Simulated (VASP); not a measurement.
# Pb (Fm-3m) in VASP: single point with LDA

Aim: the single point of Pb with LDA.

Everything below comes from runs of VASP 6.6.1. Logs are shortened: lines on timing, memory, paths and dates and some standing lists are left out, and cuts for length are marked.

**1. The cell of the first run**

The structure is cubic, space group Fm-3m (No. 225). Conventional cell: a = 4.978 Å, b = 4.978 Å, c = 4.978 Å, α = 90.00°, β = 90.00°, γ = 90.00°. Within 4.6 Å of Pb (site symmetry m-3m) lie 12 Pb at 3.52 Å.

**2. Single point, LDA**

The input, INCAR:

```
ALGO = Normal
EDIFF = 1E-6
ENCUT = 500
GGA_COMPAT = F
ISIF = 2
ISMEAR = 0
LASPH = T
LCHARG = T
LELF = T
LREAL = F
LVHAR = T
LWAVE = F
NBANDS = 13
NELM = 120
PREC = Accurate
SIGMA = 0.1
```

The input, KPOINTS:

```
k-points
0
Gamma
  18 18 18
```

The input, POSCAR:

```
Pb
1.0
    0.0000000000      2.4890397420      2.4890397420
    2.4890397420      0.0000000000      2.4890397420
    2.4890397420      2.4890397420      0.0000000000
Pb
1
Direct
    0.0000000000      0.0000000000      0.0000000000
```

Potentials or basis: VASP PAW LDA potentials, release 64 (Pb_d).

Launch:

```bash
$ cat potpaw_LDA.64/Pb_d/POTCAR > POTCAR
$ mpirun -np 1 vasp_std > vasp.out
```

OUTCAR:

```text
EDIFF = 1E-6
   ENCUT = 500
   ISIF = 2
   ISMEAR = 0
   LASPH = T
   LREAL = F
   NELM = 120
   PREC = Accurate

 ion  position               nearest neighbor table
   1  0.000  0.000  0.000-

  LATTYP: Found a face centered cubic cell.
 ALAT       =     4.9780794840

  Lattice vectors:

 A1 = (   0.0000000000,   2.4890397420,   2.4890397420)
 A2 = (   2.4890397420,   0.0000000000,   2.4890397420)
 A3 = (   2.4890397420,   2.4890397420,   0.0000000000)

Analysis of symmetry for initial positions (statically):
=====================================================================
 Subroutine PRICEL returns:
 Original cell was already a primitive cell.

 Routine SETGRP: Setting up the symmetry group for a
 face centered cubic supercell.

 Subroutine GETGRP returns: Found 48 space group operations
 (whereof 48 operations were pure point group operations)
 out of a pool of 48 trial point group operations.

The static configuration has the point symmetry O_h .

Analysis of symmetry for dynamics (positions and initial velocities):
=====================================================================
 Subroutine PRICEL returns:
 Original cell was already a primitive cell.

 Routine SETGRP: Setting up the symmetry group for a
 face centered cubic supercell.

 Subroutine GETGRP returns: Found 48 space group operations
 (whereof 48 operations were pure point group operations)
 out of a pool of 48 trial point group operations.

The dynamic configuration has the point symmetry O_h .

 Subroutine INISYM returns: Found 48 space group operations
 (whereof 48 operations are pure point group operations),
 and found     1 'primitive' translations

----------------------------------------------------------------------------------------

                                     Primitive cell

  volume of cell :      30.8408

  direct lattice vectors                    reciprocal lattice vectors
     0.000000000  2.489039742  2.489039742    -0.200880682  0.200880682  0.200880682
     2.489039742  0.000000000  2.489039742     0.200880682 -0.200880682  0.200880682
     2.489039742  2.489039742  0.000000000     0.200880682  0.200880682 -0.200880682

  length of vectors
     3.520033760  3.520033760  3.520033760     0.347935547  0.347935547  0.347935547

  position of ions in fractional coordinates (direct lattice)
     0.000000000  0.000000000  0.000000000

  ion indices of the primitive-cell ions
[... 81 lines left out ...]
   ISYM   =      2    0-nonsym 1-usesym 2-fastsym
   POTIM  = 0.5000    time-step for ionic-motion
   TEBEG  =    0.0;   TEEND  =   0.0 temperature during run
   PSTRESS=    0.0 pullay stress
   NELECT =      14.0000    total number of electrons
   NUPDOWN=      -1.0000    fix difference up-down
   EMIN   =  10.00;   EMAX   =-10.00  energy-range for DOS
   EFERMI =   0.00;   METHOD = LEGACY
   ISMEAR =     0;   SIGMA  =   0.10  broadening in eV -4-tet -1-fermi 0-gaus
   EFERMI_NEDOS =   21; number of points for ismear=-14 and -15
   IALGO  =     38    algorithm
   IMIX   =      4    mixing-type and parameters
     AMIX     =   0.40;   BMIX     =  1.00
     AMIX_MAG =   1.60;   BMIX_MAG =  1.00
  volume/ion in A,a.u.               =      30.84       208.12
  Fermi-wavevector in a.u.,A,eV,Ry     =   1.258179  2.377613 21.538210  1.583014
  Thomas-Fermi vector in A             =   2.391801
   LORBIT       =      0    0 simple, 1 ext, 2 COOP (PROOUT), +10 PAW based schemes
   GGA     = CA    functional components
   LHFCALC =     F    Hartree Fock is set to
   AEXX    =    0.0000 exact exchange contribution
   IVDW    =     0    specifies the selected vdW correction
   LEPSILON=     F    determine dielectric tensor
   LRPA    =     F    only Hartree local field effects (RPA)
 non-spin polarized calculation
 Gauss-broadening in eV      SIGMA  =   0.10
  energy-cutoff  :      500.00
  volume of cell :       30.84
 maximum number of plane-waves:       801
 NGX is ok and might be reduce to    28

 number of electron      14.0000000 magnetization

 Free energy of the ion-electron system (eV)
  ---------------------------------------------------
  ext. energy  EPLUGINS =         0.00000000
  ---------------------------------------------------
  free energy    TOTEN  =        -4.23722421 eV

  energy without entropy =       -4.23243695  energy(sigma->0) =       -4.23483058

 E-fermi :   6.8594     XC(G=0): -10.3741

 val. band max:        6.8559879614   @ k =  -0.3889   0.3333   0.1667
 cond. band min:       6.8611340164   @ k =   0.3889   0.2778   0.0556
 fundamental gap:      0.0051460550
 Fermi energy:         6.8593695212

 k-point     1 :       0.0000    0.0000    0.0000
  band No.  band energies     occupation
      1     -10.1772      2.00000
      2     -10.1772      2.00000
      3     -10.1772      2.00000
      4     -10.0420      2.00000
      5     -10.0420      2.00000
      6      -4.8332      2.00000
      7      14.0323      0.00000
      8      14.0323      0.00000
      9      14.0323      0.00000
     10      16.6365      0.00000
     11      18.0694      0.00000
     12      19.2065      0.00000
     13      19.2065      0.00000
[... 354 lines left out ...]
  band No.  band energies     occupation
      1     -10.1832      2.00000
      2     -10.1396      2.00000
      3     -10.1374      2.00000
      4     -10.0304      2.00000
      5      -9.9969      2.00000
      6      -3.6928      2.00000
      7       7.8303      0.00000
      8      12.0537      0.00000
      9      13.5167      0.00000
     10      16.2020      0.00000
     11      17.9080      0.00000
     12      18.7804      0.00000
     13      20.3704      0.00000

 [... further k-points ...]

------------------------ aborting loop because EDIFF is reached ----------------------------------------

  FORCE on cell =-STRESS in cart. coord.  units (eV):
  Direction    XX          YY          ZZ          XY          YZ          ZX
  --------------------------------------------------------------------------------------
  -------------------------------------------------------------------------------------
  Total       -0.5108918     -0.5108918     -0.5108918     -0.0000000      0.0000000      0.0000000
  in kB      -26.5408003    -26.5408003    -26.5408003     -0.0000000      0.0000000      0.0000000
  external PRESSURE =     -26.5408003 kB  Pullay stress =       0.0000000 kB

 VOLUME and BASIS-vectors are now :
 -----------------------------------------------------------------------------
  energy-cutoff  :      500.00
  volume of cell :       30.84
      direct lattice vectors                 reciprocal lattice vectors
     0.000000000  2.489039742  2.489039742    -0.200880682  0.200880682  0.200880682
     2.489039742  0.000000000  2.489039742     0.200880682 -0.200880682  0.200880682
     2.489039742  2.489039742  0.000000000     0.200880682  0.200880682 -0.200880682

 POSITION                                       TOTAL-FORCE (eV/Angst)
 -----------------------------------------------------------------------------------
      0.00000      0.00000      0.00000         0.000000     -0.000000      0.000000
 -----------------------------------------------------------------------------------
    total drift:                               -0.000000     -0.000000     -0.000000

  FREE ENERGIE OF THE ION-ELECTRON SYSTEM (eV)
  ---------------------------------------------------
  free  energy   TOTEN  =        -4.2372242098 eV

  energy  without entropy=       -4.2324369505  energy(sigma->0) =       -4.23483058
```

Wall time 46 s (1 thread of Intel Xeon Platinum 8375C at 2.90GHz (Ice Lake), shared host); peak memory 0.19 GiB.

What came out:

```
Free energy            : -4.2372 eV
Pressure               : -2.7 GPa
Band gap on the k mesh : zero (bands 7 and 8 overlap by 8.73 eV)
```

Caveat: spin-orbit coupling is left out, which moves the levels of the heavy elements.
